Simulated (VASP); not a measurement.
# BaTa2Sb2 (P-3m1) in VASP: single point with PBEsol

Aim: the single point of BaTa2Sb2 with PBEsol.

Everything below comes from runs of VASP 6.6.1. Logs are shortened: lines on timing, memory, paths and dates and some standing lists are left out, and cuts for length are marked.

## Step 1: The cell of the first run

It takes space group P-3m1 (No. 164, trigonal). The conventional cell has a = 4.803 Å, b = 4.803 Å, c = 8.123 Å, α = 90.00°, β = 90.00°, γ = 120.00°. Sb (site symmetry 3m) has 4 Ta at 2.73 to 2.97 Å and 3 Ba at 3.52 Å within 3.6 Å. Ta (site symmetry 3m) has 4 Sb at 2.73 to 2.97 Å and 3 Ta at 3.23 Å within 3.6 Å. Ba (site symmetry -3m) has 6 Sb at 3.52 Å and 6 Ta at 4.26 Å within 4.6 Å.

## Step 2: Single point, PBEsol

The input, INCAR:

```
SYSTEM = BaTa2Sb2
ALGO = Normal ; EDIFF = 1E-6
ENCUT = 500 ; GGA = PS
GGA_COMPAT = .FALSE. ; ISIF = 2
ISMEAR = 1 ; LASPH = .TRUE.
LCHARG = .FALSE. ; LREAL = .FALSE.
LWAVE = .FALSE. ; NBANDS = 29
NELM = 120 ; PREC = Accurate
SIGMA = 0.0164
```

The input, KPOINTS:

```
k-points
0
G
  6 6 3
  0 0 0
```

The input, POSCAR:

```
BaTa2Sb2
1.0
    2.4013978230      4.1593430386      0.0000000000
   -2.4013978230      4.1593430386      0.0000000000
    0.0000000000      0.0000000000      8.1232500000
Sb Ta Ba
2 2 1
Direct
    0.3333333333      0.3333333333      0.2659903681
    0.6666666667      0.6666666667      0.7340096319
    0.3333333333      0.3333333333      0.6018375794
    0.6666666667      0.6666666667      0.3981624206
    0.0000000000      0.0000000000      0.0000000000
```

Potentials or basis: VASP PAW PBE potentials, release 64 (Sb, Ta_pv, Ba_sv).

Launch:

```console
$ cat potpaw_PBE.64/Sb/POTCAR potpaw_PBE.64/Ta_pv/POTCAR potpaw_PBE.64/Ba_sv/POTCAR > POTCAR
$ mpirun -np 1 vasp_std > vasp.out
```

OUTCAR:

```text
SYSTEM = BaTa2Sb2
   EDIFF = 1E-6
   ENCUT = 500
   GGA = PS
   ISIF = 2
   ISMEAR = 1
   LASPH = .TRUE.
   LREAL = .FALSE.
   NELM = 120
   PREC = Accurate

 ion  position               nearest neighbor table
   1  0.333  0.333  0.266-   3 2.73   4 2.97   4 2.97   4 2.97   5 3.52   5 3.52   5 3.52
   2  0.667  0.667  0.734-   4 2.73   3 2.97   3 2.97   3 2.97   5 3.52   5 3.52   5 3.52
   3  0.333  0.333  0.602-   1 2.73   2 2.97   2 2.97   2 2.97   4 3.23   4 3.23   4 3.23
   4  0.667  0.667  0.398-   2 2.73   1 2.97   1 2.97   1 2.97   3 3.23   3 3.23   3 3.23
   5  0.000  0.000  0.000-   1 3.52   2 3.52   2 3.52   2 3.52   1 3.52   1 3.52

  LATTYP: Found a hexagonal cell.
 ALAT       =     4.8027956460
 C/A-ratio  =     1.6913586583

  Lattice vectors:

 A1 = (   2.4013978230,  -4.1593430386,   0.0000000000)
 A2 = (   2.4013978230,   4.1593430386,   0.0000000000)
 A3 = (   0.0000000000,   0.0000000000,   8.1232500000)

Analysis of symmetry for initial positions (statically):
=====================================================================
 Subroutine PRICEL returns:
 Original cell was already a primitive cell.

 Routine SETGRP: Setting up the symmetry group for a
 hexagonal supercell.

 Subroutine GETGRP returns: Found 12 space group operations
 (whereof 12 operations were pure point group operations)
 out of a pool of 24 trial point group operations.

The static configuration has the point symmetry D_3d.

Analysis of symmetry for dynamics (positions and initial velocities):
=====================================================================
 Subroutine PRICEL returns:
 Original cell was already a primitive cell.

 Routine SETGRP: Setting up the symmetry group for a
 hexagonal supercell.

 Subroutine GETGRP returns: Found 12 space group operations
 (whereof 12 operations were pure point group operations)
 out of a pool of 24 trial point group operations.

The dynamic configuration has the point symmetry D_3d.

 Subroutine INISYM returns: Found 12 space group operations
 (whereof 12 operations are pure point group operations),
 and found     1 'primitive' translations

----------------------------------------------------------------------------------------

                                     Primitive cell

  volume of cell :     162.2739

  direct lattice vectors                    reciprocal lattice vectors
     2.401397823  4.159343039  0.000000000     0.208212065  0.120211292  0.000000000
    -2.401397823  4.159343039  0.000000000    -0.208212065  0.120211292  0.000000000
     0.000000000  0.000000000  8.123250000     0.000000000  0.000000000  0.123103438

  length of vectors
     4.802795646  4.802795646  8.123250000     0.240422584  0.240422584  0.123103438

  position of ions in fractional coordinates (direct lattice)
     0.333333333  0.333333333  0.265990368
     0.666666667  0.666666667  0.734009632
     0.333333333  0.333333333  0.601837579
     0.666666667  0.666666667  0.398162421
     0.000000000  0.000000000  0.000000000

  ion indices of the primitive-cell ions
   primitive index   ion index
                 1           1
                 2           2
                 3           3
                 4           4
                 5           5

----------------------------------------------------------------------------------------

 KPOINTS: k-points

Automatic generation of k-mesh.
 Grid dimensions read from file:
 generate k-points for:    6    6    3

 Generating k-lattice:

  Cartesian coordinates                     Fractional coordinates (reciprocal lattice)
     0.034702011  0.020035215  0.000000000     0.166666667  0.000000000  0.000000000
    -0.034702011  0.020035215  0.000000000     0.000000000  0.166666667  0.000000000
     0.000000000  0.000000000  0.041034479     0.000000000  0.000000000  0.333333333

  Length of vectors
     0.040070431  0.040070431  0.041034479

  Shift w.r.t. Gamma in fractional coordinates (k-lattice)
     0.000000000  0.000000000  0.000000000

 Subroutine IBZKPT returns following result:
 ===========================================

 Found     17 irreducible k-points:

 Following reciprocal coordinates:
            Coordinates               Weight
  0.000000  0.000000  0.000000      1.000000
  0.166667 -0.000000  0.000000      6.000000
  0.333333 -0.000000  0.000000      6.000000
  0.500000 -0.000000  0.000000      3.000000
  0.333333  0.166667  0.000000      6.000000
  0.500000  0.166667  0.000000     12.000000
[... 9 lines left out ...]
  0.333333  0.500000  0.333333     12.000000
 -0.333333  0.333333  0.333333      4.000000
   k-points           NKPTS =     17   k-points in BZ     NKDIM =     17   number of bands    NBANDS=     29
   number of dos      NEDOS =    301   number of ions     NIONS =      5
   total plane-waves  NPLWV =  77760
   dimension x,y,z NGX =    36 NGY =   36 NGZ =   60
   dimension x,y,z NGXF=    72 NGYF=   72 NGZF=  120
   ions per type =               2   2   1
   NGX,Y,Z   is equivalent  to a cutoff of  12.46, 12.46, 12.28 a.u.
   NGXF,Y,Z  is equivalent  to a cutoff of  24.92, 24.92, 24.56 a.u.
 SYSTEM =  BaTa2Sb2
   PREC   = accura    normal or accurate (medium, high low for compatibility)
   ISTART =      0    job   : 0-new  1-cont  2-samecut
   ICHARG =      2    charge: 1-file 2-atom 10-const
   ISPIN  =      1    spin polarized calculation?
   LNONCOLLINEAR =      F non collinear calculations
   LSORBIT =      F    spin-orbit coupling
   LASPH  =      T    aspherical Exc in radial PAW
   ENCUT  =  500.0 eV  36.75 Ry    6.06 a.u.   8.76  8.76 14.81*2*pi/ulx,y,z
   NELM   =    120;   NELMIN=  2; NELMDL= -5     # of ELM steps
   EDIFF  = 0.1E-05   stopping-criterion for ELM
   LREAL  =      F    real-space projection
[... 7 lines left out ...]
   TEBEG  =    0.0;   TEEND  =   0.0 temperature during run
   PSTRESS=    0.0 pullay stress
   NELECT =      42.0000    total number of electrons
   NUPDOWN=      -1.0000    fix difference up-down
   EMIN   =  10.00;   EMAX   =-10.00  energy-range for DOS
   EFERMI =   0.00;   METHOD = LEGACY
   ISMEAR =     1;   SIGMA  =   0.02  broadening in eV -4-tet -1-fermi 0-gaus
   EFERMI_NEDOS =   21; number of points for ismear=-14 and -15
   IALGO  =     38    algorithm
   IMIX   =      4    mixing-type and parameters
     AMIX     =   0.40;   BMIX     =  1.00
     AMIX_MAG =   1.60;   BMIX_MAG =  1.00
  volume/ion in A,a.u.               =      32.45       219.02
  Fermi-wavevector in a.u.,A,eV,Ry     =   1.043298  1.971547 14.809543  1.088471
  Thomas-Fermi vector in A             =   2.178001
   LORBIT       =      0    0 simple, 1 ext, 2 COOP (PROOUT), +10 PAW based schemes
   GGA     = PS    functional components
   LHFCALC =     F    Hartree Fock is set to
   AEXX    =    0.0000 exact exchange contribution
   IVDW    =     0    specifies the selected vdW correction
   LEPSILON=     F    determine dielectric tensor
   LRPA    =     F    only Hartree local field effects (RPA)
 non-spin polarized calculation
 Methfessel and Paxton  Order N= 1 SIGMA  =   0.02
  energy-cutoff  :      500.00
  volume of cell :      162.27
 maximum number of plane-waves:      4140
   NGX = 17   NGY = 17   NGZ = 29

 number of electron      42.0000002 magnetization

 Free energy of the ion-electron system (eV)
  ---------------------------------------------------
  ext. energy  EPLUGINS =         0.00000000
  ---------------------------------------------------
  free energy    TOTEN  =       -35.63309460 eV

  energy without entropy =      -35.63268116  energy(sigma->0) =      -35.63295679

 E-fermi :   3.9699     XC(G=0):  -9.5264

 val. band max:        3.9536295840   @ k =  -0.3333   0.3333   0.0000
 cond. band min:       3.9700458196   @ k =   0.3333   0.3333   0.3333
 fundamental gap:      0.0164162356
 Fermi energy:         3.9698839993

 k-point     1 :       0.0000    0.0000    0.0000
  band No.  band energies     occupation
      1     -30.8637      2.00000
      2     -30.8637      2.00000
      3     -30.7546      2.00000
      4     -30.7546      2.00000
      5     -30.7243      2.00000
      6     -30.6632      2.00000
[... 21 lines left out ...]
     28       6.3445      0.00000
     29       6.8447      0.00000

 k-point     2 :       0.1667   -0.0000    0.0000
  band No.  band energies     occupation
      1     -30.8669      2.00000
      2     -30.8643      2.00000
      3     -30.7766      2.00000
      4     -30.7518      2.00000
      5     -30.7046      2.00000
      6     -30.6619      2.00000
[... 21 lines left out ...]
     28       6.8200      0.00000
     29       6.8898      0.00000

 k-point     3 :       0.3333   -0.0000    0.0000
  band No.  band energies     occupation
      1     -30.8729      2.00000
      2     -30.8641      2.00000
      3     -30.8039      2.00000
      4     -30.7467      2.00000
      5     -30.6821      2.00000
      6     -30.6608      2.00000
[... 21 lines left out ...]
     28       6.7663      0.00000
     29       6.9382      0.00000

 k-point     4 :       0.5000   -0.0000    0.0000
  band No.  band energies     occupation
      1     -30.8757      2.00000
      2     -30.8628      2.00000
      3     -30.8161      2.00000
      4     -30.7444      2.00000
      5     -30.6711      2.00000
      6     -30.6626      2.00000
[... 373 lines left out ...]
     28       7.0991      0.00000
     29       7.5872      0.00000

 k-point    16 :       0.3333    0.5000    0.3333
  band No.  band energies     occupation
      1     -30.8789      2.00000
      2     -30.8568      2.00000
      3     -30.8201      2.00000
      4     -30.7427      2.00000
      5     -30.6724      2.00000
      6     -30.6618      2.00000
[... 21 lines left out ...]
     28       7.0715      0.00000
     29       7.5249      0.00000

 k-point    17 :      -0.3333    0.3333    0.3333
  band No.  band energies     occupation
      1     -30.8825      2.00000
      2     -30.8404      2.00000
      3     -30.8404      2.00000
      4     -30.7399      2.00000
      5     -30.6652      2.00000
      6     -30.6652      2.00000
[... 21 lines left out ...]
     28       7.4372      0.00000
     29       7.6507      0.00000

------------------------ aborting loop because EDIFF is reached ----------------------------------------

  FORCE on cell =-STRESS in cart. coord.  units (eV):
  Direction    XX          YY          ZZ          XY          YZ          ZX
  --------------------------------------------------------------------------------------
  -------------------------------------------------------------------------------------
  Total      -12.2521653    -12.2521653     -1.5749711      0.0000000     -0.0000000      0.0000000
  in kB     -120.9691872   -120.9691872    -15.5501474      0.0000000     -0.0000000      0.0000000
  external PRESSURE =     -85.8295072 kB  Pullay stress =       0.0000000 kB

 VOLUME and BASIS-vectors are now :
 -----------------------------------------------------------------------------
  energy-cutoff  :      500.00
  volume of cell :      162.27
      direct lattice vectors                 reciprocal lattice vectors
     2.401397823  4.159343039  0.000000000     0.208212065  0.120211292  0.000000000
    -2.401397823  4.159343039  0.000000000    -0.208212065  0.120211292  0.000000000
     0.000000000  0.000000000  8.123250000     0.000000000  0.000000000  0.123103438

 POSITION                                       TOTAL-FORCE (eV/Angst)
 -----------------------------------------------------------------------------------
      0.00000      2.77290      2.16071         0.000000      0.000000      0.013598
      0.00000      5.54579      5.96254         0.000000     -0.000000     -0.013598
      0.00000      2.77290      4.88888        -0.000000      0.000000     -0.024051
      0.00000      5.54579      3.23437         0.000000     -0.000000      0.024051
      0.00000      0.00000      0.00000        -0.000000     -0.000000      0.000000
 -----------------------------------------------------------------------------------
    total drift:                               -0.000000      0.000000     -0.000000

  FREE ENERGIE OF THE ION-ELECTRON SYSTEM (eV)
  ---------------------------------------------------
  free  energy   TOTEN  =       -35.6330946023 eV

  energy  without entropy=      -35.6326811622  energy(sigma->0) =      -35.63295679
```

Run time: 2 min. Hardware: 1 thread of AMD EPYC (Zen 3), shared host; peak memory 0.27 GiB.

Results:

- Free energy: -35.6331 eV
- Pressure: -8.6 GPa
- Largest force: 0.024 eV/Å
- Band gap on the k mesh: zero (bands 21 and 22 overlap by 0.97 eV)

Forces on the atoms (eV/Å):
```
Sb   0.000  0.000  0.014
Sb   0.000  0.000 -0.014
Ta   0.000  0.000 -0.024
Ta   0.000  0.000  0.024
Ba   0.000  0.000  0.000
```

Levels at points of the mesh, in eV from the Fermi level:
```
           k point  band 19  band 20  band 21  band 22  band 23  band 24
(0.00, 0.00, 0.00)    -0.39    -0.39     0.70     1.31     1.33     1.33
(0.50, 0.00, 0.00)    -0.78    -0.53    -0.49     0.48     0.64     0.82
```

Caveat: the stress differs along the axes, from -12 to -2 GPa; the PAW data sets were made with another functional, which shifts forces and pressure a little; spin-orbit coupling is left out, which moves the levels of the heavy elements.
